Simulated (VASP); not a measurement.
# Ag (Fm-3m) in VASP: further runs

Runs on Ag. Level: PBEsol. Tasks: single point.

Everything below comes from runs of VASP 6.6.1. Logs are shortened: lines on timing, memory, paths and dates and some standing lists are left out, and cuts for length are marked.

## (1) The cell of the first run

It takes space group Fm-3m (No. 225, cubic). Conventional cell: a = 4.076 Å, b = 4.076 Å, c = 4.076 Å, α = 90.00°, β = 90.00°, γ = 90.00°. Ag (site symmetry m-3m) has 12 Ag at 2.88 Å within 3.8 Å.

## (2) Single point, PBEsol (strained)

Contents of INCAR:

```
ALGO     = Normal         # electronic algorithm
EDIFF    = 1E-6           # SCF threshold, eV
ENCUT    = 500            # plane-wave cutoff, eV
GGA      = PS             # functional
GGA_COMPAT= False        
ISIF     = 2              # what is computed and relaxed
ISMEAR   = 0              # smearing method
LASPH    = True           # aspherical terms in the spheres
LCHARG   = False          # write CHGCAR
LREAL    = False          # projectors in reciprocal space
LWAVE    = False          # write WAVECAR
NBANDS   = 12             # bands
NELM     = 120            # most SCF steps
PREC     = Accurate       # precision mode
SIGMA    = 0.1            # smearing width, eV
```

Contents of KPOINTS:

```
k-points
0
Gamma
  18 18 18
```

Contents of POSCAR:

```
Ag
1.0
    0.0000000000      2.0377675090      2.0377675090
    2.0377675090      0.0000000000      2.0377675090
    2.0377675090      2.0377675090      0.0000000000
Ag
1
Direct
    0.0000000000      0.0000000000      0.0000000000
```

Potentials or basis: VASP PAW PBE potentials, release 64 (Ag).

Launch:

```
cat potpaw_PBE.64/Ag/POTCAR > POTCAR
mpirun -np 1 vasp_std > vasp.out
```

OUTCAR:

```text
EDIFF = 1E-6
   ENCUT = 500
   GGA = PS
   ISIF = 2
   ISMEAR = 0
   LASPH = True
   LREAL = False
   NELM = 120
   PREC = Accurate

 ion  position               nearest neighbor table
   1  0.000  0.000  0.000-

  LATTYP: Found a face centered cubic cell.
 ALAT       =     4.0755350180

  Lattice vectors:

 A1 = (   0.0000000000,   2.0377675090,   2.0377675090)
 A2 = (   2.0377675090,   0.0000000000,   2.0377675090)
 A3 = (   2.0377675090,   2.0377675090,   0.0000000000)

Analysis of symmetry for initial positions (statically):
=====================================================================
 Subroutine PRICEL returns:
 Original cell was already a primitive cell.

 Routine SETGRP: Setting up the symmetry group for a
 face centered cubic supercell.

 Subroutine GETGRP returns: Found 48 space group operations
 (whereof 48 operations were pure point group operations)
 out of a pool of 48 trial point group operations.

The static configuration has the point symmetry O_h .

Analysis of symmetry for dynamics (positions and initial velocities):
=====================================================================
 Subroutine PRICEL returns:
 Original cell was already a primitive cell.

 Routine SETGRP: Setting up the symmetry group for a
 face centered cubic supercell.

 Subroutine GETGRP returns: Found 48 space group operations
 (whereof 48 operations were pure point group operations)
 out of a pool of 48 trial point group operations.

The dynamic configuration has the point symmetry O_h .

 Subroutine INISYM returns: Found 48 space group operations
 (whereof 48 operations are pure point group operations),
 and found     1 'primitive' translations

----------------------------------------------------------------------------------------

                                     Primitive cell

  volume of cell :      16.9236

  direct lattice vectors                    reciprocal lattice vectors
     0.000000000  2.037767509  2.037767509    -0.245366558  0.245366558  0.245366558
     2.037767509  0.000000000  2.037767509     0.245366558 -0.245366558  0.245366558
     2.037767509  2.037767509  0.000000000     0.245366558  0.245366558 -0.245366558

  length of vectors
     2.881838448  2.881838448  2.881838448     0.424987345  0.424987345  0.424987345

  position of ions in fractional coordinates (direct lattice)
     0.000000000  0.000000000  0.000000000

  ion indices of the primitive-cell ions
[... 81 lines left out ...]
   ISYM   =      2    0-nonsym 1-usesym 2-fastsym
   POTIM  = 0.5000    time-step for ionic-motion
   TEBEG  =    0.0;   TEEND  =   0.0 temperature during run
   PSTRESS=    0.0 pullay stress
   NELECT =      11.0000    total number of electrons
   NUPDOWN=      -1.0000    fix difference up-down
   EMIN   =  10.00;   EMAX   =-10.00  energy-range for DOS
   EFERMI =   0.00;   METHOD = LEGACY
   ISMEAR =     0;   SIGMA  =   0.10  broadening in eV -4-tet -1-fermi 0-gaus
   EFERMI_NEDOS =   21; number of points for ismear=-14 and -15
   IALGO  =     38    algorithm
   IMIX   =      4    mixing-type and parameters
     AMIX     =   0.40;   BMIX     =  1.00
     AMIX_MAG =   1.60;   BMIX_MAG =  1.00
  volume/ion in A,a.u.               =      16.92       114.21
  Fermi-wavevector in a.u.,A,eV,Ry     =   1.418103  2.679826 27.361533  2.011016
  Thomas-Fermi vector in A             =   2.539264
   LORBIT       =      0    0 simple, 1 ext, 2 COOP (PROOUT), +10 PAW based schemes
   GGA     = PS    functional components
   LHFCALC =     F    Hartree Fock is set to
   AEXX    =    0.0000 exact exchange contribution
   IVDW    =     0    specifies the selected vdW correction
   LEPSILON=     F    determine dielectric tensor
   LRPA    =     F    only Hartree local field effects (RPA)
 non-spin polarized calculation
 Gauss-broadening in eV      SIGMA  =   0.10
  energy-cutoff  :      500.00
  volume of cell :       16.92
 maximum number of plane-waves:       444
 NGX is ok and might be reduce to    24

 number of electron      10.9999999 magnetization

 Free energy of the ion-electron system (eV)
  ---------------------------------------------------
  ext. energy  EPLUGINS =         0.00000000
  ---------------------------------------------------
  free energy    TOTEN  =        -3.31041966 eV

  energy without entropy =       -3.30944256  energy(sigma->0) =       -3.30993111

 E-fermi :   8.2822     XC(G=0): -12.4565

 val. band max:        8.2431921960   @ k =   0.5000   0.1667   0.0556
 cond. band min:       8.4224630888   @ k =   0.5000   0.3333   0.1111
 fundamental gap:      0.1792708928
 Fermi energy:         8.2821611152

 k-point     1 :       0.0000    0.0000    0.0000
  band No.  band energies     occupation
      1       0.4498      2.00000
      2       3.5392      2.00000
      3       3.5392      2.00000
      4       3.5392      2.00000
      5       4.6000      2.00000
      6       4.6000      2.00000
      7      24.3369      0.00000
      8      27.9537      0.00000
      9      27.9537      0.00000
     10      27.9537      0.00000
     11      32.7919      0.00000
     12      33.9662      0.00000
[... 331 lines left out ...]
 k-point    24 :      -0.2222    0.0556    0.0000
  band No.  band energies     occupation
      1       1.8939      2.00000
      2       3.5282      2.00000
      3       3.7894      2.00000
      4       3.8008      2.00000
      5       4.5490      2.00000
      6       4.9186      2.00000
      7      19.9200      0.00000
      8      24.5794      0.00000
      9      27.0018      0.00000
     10      29.5952      0.00000
     11      30.1313      0.00000
     12      31.1428      0.00000

 [... further k-points ...]

------------------------ aborting loop because EDIFF is reached ----------------------------------------

  FORCE on cell =-STRESS in cart. coord.  units (eV):
  Direction    XX          YY          ZZ          XY          YZ          ZX
  --------------------------------------------------------------------------------------
  -------------------------------------------------------------------------------------
  Total       -0.2056094     -0.2056094     -0.2056094     -0.0000000     -0.0000000     -0.0000000
  in kB      -19.4652364    -19.4652364    -19.4652364     -0.0000000     -0.0000000     -0.0000000
  external PRESSURE =     -19.4652364 kB  Pullay stress =       0.0000000 kB

 VOLUME and BASIS-vectors are now :
 -----------------------------------------------------------------------------
  energy-cutoff  :      500.00
  volume of cell :       16.92
      direct lattice vectors                 reciprocal lattice vectors
     0.000000000  2.037767509  2.037767509    -0.245366558  0.245366558  0.245366558
     2.037767509  0.000000000  2.037767509     0.245366558 -0.245366558  0.245366558
     2.037767509  2.037767509  0.000000000     0.245366558  0.245366558 -0.245366558

 POSITION                                       TOTAL-FORCE (eV/Angst)
 -----------------------------------------------------------------------------------
      0.00000      0.00000      0.00000         0.000000      0.000000      0.000000
 -----------------------------------------------------------------------------------
    total drift:                               -0.000000     -0.000000     -0.000000

  FREE ENERGIE OF THE ION-ELECTRON SYSTEM (eV)
  ---------------------------------------------------
  free  energy   TOTEN  =        -3.3104196588 eV

  energy  without entropy=       -3.3094425609  energy(sigma->0) =       -3.30993111
```

OSZICAR:

```text
N       E                     dE             d eps       ncg     rms          rms(c)
DAV:   1     0.499886075685E+02    0.49989E+02   -0.53671E+03  4744   0.801E+02
DAV:   2    -0.287640371881E+01   -0.52865E+02   -0.50092E+02  5460   0.191E+02
DAV:   3    -0.365999505112E+01   -0.78359E+00   -0.78310E+00  5492   0.244E+01
DAV:   4    -0.366231103148E+01   -0.23160E-02   -0.23159E-02  5468   0.139E+00
DAV:   5    -0.366232839470E+01   -0.17363E-04   -0.17363E-04  5504   0.108E-01    0.566E+00
DAV:   6    -0.332457602087E+01    0.33775E+00   -0.13699E+00  5056   0.104E+01    0.338E+00
DAV:   7    -0.331447831076E+01    0.10098E-01   -0.10924E-02  5428   0.974E-01    0.192E+00
DAV:   8    -0.331041024256E+01    0.40681E-02   -0.74851E-04  5380   0.185E-01    0.993E-02
DAV:   9    -0.331041816748E+01   -0.79249E-05   -0.11111E-05  5460   0.244E-02    0.206E-02
DAV:  10    -0.331041986785E+01   -0.17004E-05   -0.24690E-06  5432   0.127E-02    0.421E-03
DAV:  11    -0.331041965878E+01    0.20907E-06   -0.78635E-08  2888   0.234E-03
   1 F= -.33104197E+01 E0= -.33099311E+01  d E =-.977098E-03
```

stdout:

```text
POSCAR found type information on POSCAR Ag
 POSCAR found :  1 types and       1 ions
 scaLAPACK will be used
 -----------------------------------------------------------------------------
|                                                                             |
|                                                                             |
|     You enforced a specific xc type in the INCAR file but a different       |
|     I HOPE YOU KNOW WHAT YOU ARE DOING!                                     |
|                                                                             |
 -----------------------------------------------------------------------------

 LDA part: xc-table for (Slater+PW92), standard interpolation
 POSCAR, INCAR and KPOINTS ok, starting setup
 FFT: planning ... GRIDC
 FFT: planning ... GRID_SOFT
 FFT: planning ... GRID
 WAVECAR not read
 entering main loop
```

Run time: 20 s. Hardware: 1 thread of Intel Xeon (Emerald Rapids), shared host; peak memory 0.16 GiB.

What came out:

* Free energy: -3.3104 eV
* Pressure: -1.9 GPa
* Band gap on the k mesh: zero (an odd number of electrons rules out a gap without spin polarisation)

Levels at points of the mesh, in eV from the Fermi level:
```
           k point  band 4  band 5  band 6  band 7  band 8  band 9
(0.00, 0.00, 0.00)   -4.74   -3.68   -3.68   16.05   19.67   19.67
(0.50, 0.00, 0.00)   -2.87   -2.87   -0.43    3.68   15.29   17.94
(0.50, 0.50, 0.00)   -2.66   -2.66    1.59    6.83   10.69   10.69
```

Caveat: the cell differs from its parent crystal (strained); the PAW data sets were made with another functional, which shifts forces and pressure a little.

## (3) Single point, PBEsol (strained)

Contents of INCAR:

```
SYSTEM = Ag
  ALGO = Normal
  EDIFF = 1E-6
  ENCUT = 500
  GGA = PS
  GGA_COMPAT = .False.
  ISIF = 2
  ISMEAR = 0
  LASPH = .True.
  LCHARG = .True.
  LELF = .True.
  LREAL = .False.
  LVHAR = .True.
  LWAVE = .False.
  NBANDS = 12
  NELM = 120
  PREC = Accurate
  SIGMA = 0.1
```

Contents of KPOINTS:

```
k-points
0
Gamma
  18 18 18
  0 0 0
```

Contents of POSCAR:

```
Ag
1.0
    0.0000000000      2.0556650650      2.0556650650
    2.0556650650      0.0000000000      2.0556650650
    2.0556650650      2.0556650650      0.0000000000
Ag
1
Direct
    0.0000000000      0.0000000000      0.0000000000
```

Potentials or basis: VASP PAW PBE potentials, release 64 (Ag).

Launch:

```
cat potpaw_PBE.64/Ag/POTCAR > POTCAR
mpirun -np 1 vasp_std > vasp.out
```

Wall time 20 s (1 thread of Intel Xeon 8481C, shared host); peak memory 0.17 GiB.

Results (log left out):

```yaml
Free_energy: -3.3013 eV
Pressure: -4.6 GPa
Band_gap_on_the_k_mesh: zero (an odd number of electrons rules out a gap without spin polarisation)
```

Levels at points of the mesh, in eV from the Fermi level:
| k point | band 3 | band 4 | band 5 | band 6 | band 7 | band 8 | band 9 | band 10 |
| --- | --- | --- | --- | --- | --- | --- | --- | --- |
| (0.00, 0.00, 0.00) | -4.64 | -4.64 | -3.63 | -3.63 | 16.00 | 19.46 | 19.46 | 19.46 |
| (0.50, 0.00, 0.00) | -4.66 | -2.86 | -2.86 | -0.35 | 3.54 | 15.23 | 17.68 | 17.68 |
| (0.50, 0.50, 0.00) | -2.89 | -2.66 | -2.66 | 1.62 | 6.63 | 10.57 | 10.57 | 17.00 |

Caveat: the cell differs from its parent crystal (strained); the cell stands under tension; the PAW data sets were made with another functional, which shifts forces and pressure a little.

The gap in the log of VASP goes by the Fermi energy; the results here count the filled bands.